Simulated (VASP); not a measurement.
# Sn7S16 (a cell with a defect) in VASP: single point with PBE+D3(BJ)

Aim: the single point of Sn7S16 (a cell with a defect) with PBE+D3(BJ).

All numbers are computed with VASP 6.6.1; they aren't measurements. Logs are shortened: lines on timing, memory, paths and dates and some standing lists are left out, and cuts for length are marked.

## 1. The cell of the first run

The cell holds a defect, 23 atoms: a = 7.337 Å, b = 7.337 Å, c = 11.653 Å, α = 90.00°, β = 90.00°, γ = 120.00°.

## 2. Single point, PBE+D3(BJ), collinear spin (atoms taken out, then relaxed in part)

Contents of INCAR:

```
PREC = Accurate
ENCUT = 520
EDIFF = 1E-6
ISMEAR = 0
SIGMA = 0.01
LREAL = Auto
LASPH = T
NELM = 150
ALGO = Normal
ISIF = 2
LWAVE = F
LCHARG = T
ISPIN = 2
MAGMOM = 0 0 0 0 0 0 0 0.5 0.5 0 0.5 0 0 0 0 0 0 0 0 0 0.5 0.5 0.5
LORBIT = 11
GGA = PE
IVDW = 12
LVHAR = T
NELECT = 197.0
NBANDS = 118
KPAR = 2
```

Contents of KPOINTS:

```
regular mesh
0
Gamma
  2 2 2
```

Contents of POSCAR:

```
Sn7S16
1.0
   -3.6685056985      6.3540382577      0.0000000000
   -3.6685056986     -6.3540382577      0.0000000000
    0.0000000000      0.0000000000     11.6526799943
Sn S
7 16
Direct
    0.6752439691      0.3388669973      0.5989867525
    0.1865152352      0.7713210742      0.6392398146
    0.6907487275      0.8448381740      0.6360129832
    0.8305305166      0.1684905533      0.1234378896
    0.3306762215      0.1671623519      0.1283166763
    0.8327001749      0.6690158908      0.1254011820
    0.3306559782      0.6689644877      0.1280136990
    0.7689352533      0.1675964560      0.7534739946
    0.2440312238      0.1296243939      0.6899337626
    0.8393476434      0.6499502175      0.7531573967
    0.3589915331      0.6391751896      0.7610676409
    0.1608606064      0.3291752116      0.2555173226
    0.6670621224      0.3352447217      0.2545013240
    0.1601361706      0.8387243077      0.2566857730
    0.6740342159      0.8409882411      0.2533841818
    0.4987654549      0.4971378950      0.9990272389
   -0.0029560950      0.5013618687      0.9970141273
    0.4933092138      1.0028387137      0.9975084024
   -0.0009241856      1.0026140882      0.9951672486
    0.5042026728     -0.0162028651      0.4933027283
    0.0635362348      0.0749531203      0.5419544637
    0.5456578017      0.5434046695      0.4928037284
    0.0120020173      0.5164001817      0.4878086832
```

Potentials or basis: VASP PAW PBE potentials, release 64 (Sn_d, S).

The run is started by

```
cat potpaw_PBE.64/Sn_d/POTCAR potpaw_PBE.64/S/POTCAR > POTCAR
mpirun -np 4 vasp_std > vasp.out
```

OUTCAR:

```text
PREC = Accurate
   ENCUT = 520
   EDIFF = 1E-6
   ISMEAR = 0
   LREAL = Auto
   LASPH = T
   NELM = 150
   ISIF = 2
   ISPIN = 2
   LORBIT = 11
   GGA = PE
   IVDW = 12
   NELECT = 197.0
 IVDW          = 12

 ion  position               nearest neighbor table
   1  0.675  0.339  0.599-  22 2.47   8 2.48  23 2.50  20 2.57  10 2.67   9 2.94   2 3.53   3 3.68
                             3 3.71
   2  0.187  0.771  0.639-  11 2.40  23 2.42   9 2.52  10 2.60  20 2.67  21 3.01   3 3.46   1 3.53

   3  0.691  0.845  0.636-   8 2.54  22 2.54  11 2.58  10 2.58  21 2.63  20 2.66   2 3.46   1 3.68
                             1 3.71
   4  0.831  0.168  0.123-  15 2.57  17 2.58  13 2.60  18 2.60  19 2.60  12 2.60   5 3.66   6 3.66
                             7 3.67   7 3.67   6 3.67   5 3.67
   5  0.331  0.167  0.128-  14 2.57  18 2.58  12 2.58  16 2.58  13 2.59  19 2.62   6 3.65   7 3.66
                             4 3.66   4 3.67   7 3.68   6 3.68
   6  0.833  0.669  0.125-  15 2.58  14 2.58  16 2.58  17 2.59  13 2.60  19 2.61   7 3.65   5 3.65
                             4 3.66   4 3.67   5 3.68   7 3.68
   7  0.331  0.669  0.128-  18 2.61  17 2.61  12 2.62  15 2.63  14 2.63  16 2.63   6 3.65   5 3.66
                             4 3.67   4 3.67   5 3.68   6 3.68
   8  0.769  0.168  0.753-   1 2.48   3 2.54
   9  0.244  0.130  0.690-  21 2.09   2 2.52   1 2.94
  10  0.839  0.650  0.753-   3 2.58   2 2.60   1 2.67
  11  0.359  0.639  0.761-   2 2.40   3 2.58
  12  0.161  0.329  0.256-   5 2.58   4 2.60   7 2.62
  13  0.667  0.335  0.255-   5 2.59   4 2.60   6 2.60
  14  0.160  0.839  0.257-   5 2.57   6 2.58   7 2.63
  15  0.674  0.841  0.253-   4 2.57   6 2.58   7 2.63
  16  0.499  0.497  0.999-   5 2.58   6 2.58   7 2.63
  17  0.997  0.501  0.997-   4 2.58   6 2.59   7 2.61
  18  0.493  0.003  0.998-   5 2.58   4 2.60   7 2.61
  19  0.999  0.003  0.995-   4 2.60   6 2.61   5 2.62
  20  0.504  0.984  0.493-   1 2.57   3 2.66   2 2.67
  21  0.064  0.075  0.542-   9 2.09   3 2.63   2 3.01
  22  0.546  0.543  0.493-   1 2.47   3 2.54
  23  0.012  0.516  0.488-   2 2.42   1 2.50

  LATTYP: Found a hexagonal cell.
 ALAT       =     7.3370113970
 C/A-ratio  =     1.5882052465

  Lattice vectors:

 A1 = (  -3.6685056985,   6.3540382577,   0.0000000000)
 A2 = (  -3.6685056986,  -6.3540382577,   0.0000000000)
 A3 = (   0.0000000000,   0.0000000000,  11.6526799943)

Analysis of symmetry for initial positions (statically):
=====================================================================
 Subroutine PRICEL returns:
 Original cell was already a primitive cell.

 Routine SETGRP: Setting up the symmetry group for a
 hexagonal supercell.

 Subroutine GETGRP returns: Found  1 space group operations
 (whereof  1 operations were pure point group operations)
 out of a pool of 24 trial point group operations.

The static configuration has the point symmetry C_1 .

Analysis of symmetry for dynamics (positions and initial velocities):
=====================================================================
 Subroutine PRICEL returns:
 Original cell was already a primitive cell.

 Routine SETGRP: Setting up the symmetry group for a
 hexagonal supercell.

 Subroutine GETGRP returns: Found  1 space group operations
 (whereof  1 operations were pure point group operations)
 out of a pool of 24 trial point group operations.

The dynamic configuration has the point symmetry C_1 .

Analysis of structural, dynamic, and magnetic symmetry:
=====================================================================
 Subroutine PRICEL returns:
 Original cell was already a primitive cell.

 Routine SETGRP: Setting up the symmetry group for a
 hexagonal supercell.

 Subroutine GETGRP returns: Found  1 space group operations
 (whereof  1 operations were pure point group operations)
 out of a pool of 24 trial point group operations.

The overall configuration has the point symmetry C_1 .

 Subroutine INISYM returns: Found  1 space group operations
 (whereof  1 operations are pure point group operations),
 and found     1 'primitive' translations

----------------------------------------------------------------------------------------

                                     Primitive cell

  volume of cell :     543.2439

  direct lattice vectors                    reciprocal lattice vectors
    -3.668505699  6.354038258  0.000000000    -0.136295277  0.078690115  0.000000000
    -3.668505699 -6.354038258  0.000000000    -0.136295277 -0.078690115  0.000000000
[... 75 lines left out ...]
     0.000000000  0.000000000  0.000000000

 Subroutine IBZKPT returns following result:
 ===========================================

 Found      8 irreducible k-points:

 Following reciprocal coordinates:
            Coordinates               Weight
  0.000000  0.000000  0.000000      1.000000
  0.500000  0.000000  0.000000      1.000000
  0.000000  0.500000  0.000000      1.000000
  0.500000  0.500000  0.000000      1.000000
  0.000000  0.000000  0.500000      1.000000
  0.500000  0.000000  0.500000      1.000000
  0.000000  0.500000  0.500000      1.000000
  0.500000  0.500000  0.500000      1.000000
   k-points           NKPTS =      8   k-points in BZ     NKDIM =      8   number of bands    NBANDS=    118
   number of dos      NEDOS =    301   number of ions     NIONS =     23
   total plane-waves  NPLWV = 282240
   dimension x,y,z NGX =    56 NGY =   56 NGZ =   90
   dimension x,y,z NGXF=   112 NGYF=  112 NGZF=  180
   ions per type =               7  16
   NGX,Y,Z   is equivalent  to a cutoff of  12.69, 12.69, 12.84 a.u.
   NGXF,Y,Z  is equivalent  to a cutoff of  25.38, 25.38, 25.68 a.u.
 SYSTEM =  unknown system
   PREC   = accura    normal or accurate (medium, high low for compatibility)
   ISTART =      0    job   : 0-new  1-cont  2-samecut
   ICHARG =      2    charge: 1-file 2-atom 10-const
   ISPIN  =      2    spin polarized calculation?
   LNONCOLLINEAR =      F non collinear calculations
   LSORBIT =      F    spin-orbit coupling
   LASPH  =      T    aspherical Exc in radial PAW
   ENCUT  =  520.0 eV  38.22 Ry    6.18 a.u.  13.64 13.64 21.67*2*pi/ulx,y,z
   NELM   =    150;   NELMIN=  2; NELMDL= -5     # of ELM steps
   EDIFF  = 0.1E-05   stopping-criterion for ELM
   LREAL  =      T    real-space projection
   EDIFFG = 0.1E-04   stopping-criterion for IOM
   NSW    =      0    number of steps for IOM
   IBRION =     -1    ionic relax: 0-MD 1-quasi-New 2-CG
   NFREE  =      0    steps in history (QN), initial steepest desc. (CG)
   ISIF   =      2    stress and relaxation
   ISYM   =      2    0-nonsym 1-usesym 2-fastsym
   POTIM  = 0.5000    time-step for ionic-motion
   TEBEG  =    0.0;   TEEND  =   0.0 temperature during run
   PSTRESS=    0.0 pullay stress
   NELECT =     197.0000    total number of electrons
   NUPDOWN=      -1.0000    fix difference up-down
   EMIN   =  10.00;   EMAX   =-10.00  energy-range for DOS
   EFERMI =   0.00;   METHOD = LEGACY
   ISMEAR =     0;   SIGMA  =   0.01  broadening in eV -4-tet -1-fermi 0-gaus
   EFERMI_NEDOS =   21; number of points for ismear=-14 and -15
   IALGO  =     38    algorithm
   IMIX   =      4    mixing-type and parameters
     AMIX     =   0.40;   BMIX     =  1.00
     AMIX_MAG =   1.60;   BMIX_MAG =  1.00
  volume/ion in A,a.u.               =      23.62       159.39
  Fermi-wavevector in a.u.,A,eV,Ry     =   1.167433  2.206128 18.543377  1.362900
  Thomas-Fermi vector in A             =   2.303933
   LORBIT       =     11    0 simple, 1 ext, 2 COOP (PROOUT), +10 PAW based schemes
   GGA     = PE    functional components
   LHFCALC =     F    Hartree Fock is set to
   AEXX    =    0.0000 exact exchange contribution
   IVDW    =    12    specifies the selected vdW correction
   LEPSILON=     F    determine dielectric tensor
   LRPA    =     F    only Hartree local field effects (RPA)
 spin polarized calculation
 Gauss-broadening in eV      SIGMA  =   0.01
  energy-cutoff  :      520.00
  volume of cell :      543.24
 maximum number of plane-waves:     14708
 NGX is ok and might be reduce to    56
   NGX = 27   NGY = 27   NGZ = 43

 number of electron     197.0000001 magnetization       0.0013642

 number of electron     197.0000001 magnetization      -0.0002641

 Free energy of the ion-electron system (eV)
  ---------------------------------------------------
  ext. energy  EPLUGINS =         0.00000000
  ---------------------------------------------------
  free energy    TOTEN  =       -82.22514580 eV

  energy without entropy =      -82.22514580  energy(sigma->0) =      -82.22514580

 E-fermi :   5.2414     XC(G=0):  -9.4784

 val. band max:        5.1889378988   @ k =   0.0000   0.0000   0.0000
 cond. band min:       5.3247902505   @ k =   0.0000   0.0000   0.5000
 fundamental gap:      0.1358523517
 Fermi energy:         5.2413770758

 spin component 1

 k-point     1 :       0.0000    0.0000    0.0000
  band No.  band energies     occupation
      1     -17.2538      1.00000
      2     -17.2423      1.00000
      3     -17.2246      1.00000
      4     -17.1727      1.00000
      5     -17.1669      1.00000
      6     -17.1570      1.00000
[... 893 lines left out ...]
    109       9.1017      0.00000
    110       9.1693      0.00000
 Fermi energy:         5.2413770758

 spin component 2

 k-point     1 :       0.0000    0.0000    0.0000
  band No.  band energies     occupation
      1     -17.2538      1.00000
      2     -17.2423      1.00000
      3     -17.2246      1.00000
      4     -17.1727      1.00000
      5     -17.1669      1.00000
      6     -17.1570      1.00000
[... 893 lines left out ...]
    109       9.1017      0.00000
    110       9.1693      0.00000
 [bands above 110 left out]

------------------------ aborting loop because EDIFF is reached ----------------------------------------

 Edisp (eV)   -7.06291

 E8    (eV) :    -2.8584

  FORCE on cell =-STRESS in cart. coord.  units (eV):
  Direction    XX          YY          ZZ          XY          YZ          ZX
  --------------------------------------------------------------------------------------
  -------------------------------------------------------------------------------------
  Total      32.60412    33.33728    30.77838    -0.37184    -0.17999     0.91801
  in kB      96.15863    98.32090    90.77401    -1.09665    -0.53085     2.70747
  external pressure =       95.08 kB  Pullay stress =        0.00 kB

 VOLUME and BASIS-vectors are now :
 -----------------------------------------------------------------------------
  energy-cutoff  :      520.00
  volume of cell :      543.24
      direct lattice vectors                 reciprocal lattice vectors
    -3.668505699  6.354038258  0.000000000    -0.136295277  0.078690115  0.000000000
    -3.668505699 -6.354038258  0.000000000    -0.136295277 -0.078690115  0.000000000
     0.000000000  0.000000000 11.652679994     0.000000000  0.000000000  0.085817168

 POSITION                                       TOTAL-FORCE (eV/Angst)
 -----------------------------------------------------------------------------------
     -3.72027      2.13735      6.97980        -0.012550      0.013514     -0.004976
     -3.51383     -3.71588      7.44886         0.016022      0.016923      0.008152
     -5.63331     -0.97909      7.41126         0.008510     -0.008375      0.015599
     -3.66491      4.20663      1.43838         0.000472     -0.008484      0.002046
     -1.82632      1.03897      1.49523        -0.005661     -0.000665     -0.001054
     -5.50905      1.04006      1.46126         0.003710     -0.002797      0.001893
[... 15 lines left out ...]
     -3.99523      0.01432      5.74248         0.002562      0.003777      0.007294
     -1.93845     -3.20497      5.68428        -0.009093     -0.003554      0.007434
 -----------------------------------------------------------------------------------
    total drift:                               -0.000230      0.013511      0.010601

  FREE ENERGIE OF THE ION-ELECTRON SYSTEM (eV)
  ---------------------------------------------------
  free  energy   TOTEN  =       -89.2880581243 eV

  energy  without entropy=      -89.2880581243  energy(sigma->0) =      -89.28805812

 total charge

# of ion       s       p       d       tot
------------------------------------------
    1        1.058   1.062  10.138  12.259
    2        1.070   1.093  10.146  12.310
    3        1.055   1.040  10.142  12.237
    4        1.084   1.033  10.144  12.261
    5        1.079   1.042  10.148  12.269
    6        1.082   1.034  10.144  12.260
[... 15 lines left out ...]
   22        1.362   2.369   0.000   3.731
   23        1.363   2.380   0.000   3.743
--------------------------------------------------
tot         29.423  45.039  70.983 145.444

 magnetization (x)

# of ion       s       p       d       tot
------------------------------------------
    1       -0.000   0.000  -0.000  -0.000
    2       -0.000   0.000  -0.000  -0.000
    3        0.000   0.000  -0.000  -0.000
    4        0.000   0.000   0.000   0.000
    5        0.000   0.000   0.000   0.000
    6        0.000   0.000   0.000   0.000
[... 15 lines left out ...]
   22       -0.000  -0.000   0.000  -0.000
   23        0.000   0.000   0.000   0.000
--------------------------------------------------
tot          0.000   0.000  -0.000   0.000
```

Wall time 12 min (4 MPI ranks of Intel Xeon Platinum 8259CL at 2.50GHz (Skylake/Cascade Lake), shared host); peak memory 0.7 GiB.

Results:

| Item | Value |
| --- | --- |
| Free energy | -89.2881 eV |
| Largest force | 0.102 eV/Å |
| Net moment | 0.00 μB per cell |
| Valence electrons inside the program's atomic spheres | Sn 12.26, 12.31, 12.24, 12.27 (each value once); S 3.73, 3.68, 3.74, 3.69 (each value once) |
| Dispersion energy per atom | -0.307 eV |

Forces on the atoms (eV/Å):
```
Sn  -0.013  0.014 -0.005
Sn   0.016  0.017  0.008
Sn   0.009 -0.008  0.016
Sn   0.000 -0.008  0.002
Sn  -0.006 -0.001 -0.001
Sn   0.004 -0.003  0.002
Sn  -0.001  0.007 -0.002
S    0.003  0.003 -0.011
S    0.052 -0.040 -0.078
S   -0.011  0.001 -0.003
S   -0.005 -0.016 -0.012
S    0.003  0.002 -0.001
S    0.001  0.001 -0.004
S   -0.002 -0.002  0.001
S   -0.005  0.001 -0.005
S    0.002  0.002  0.000
S    0.004 -0.001 -0.002
S   -0.001 -0.001  0.002
S   -0.001 -0.002  0.002
S    0.002 -0.001  0.000
S   -0.045  0.038  0.076
S    0.003  0.004  0.007
S   -0.009 -0.004  0.007
```

Caveat: the k points lie up to 0.49 Å⁻¹ apart; the cell carries a net charge on a neutralising background, which shifts energy and pressure; the cell differs from its parent crystal (atoms taken out, then relaxed in part); the cell is charged against a uniform background, so pressure and absolute levels hang on convention; spin-orbit coupling is left out, which moves the levels of the heavy elements.
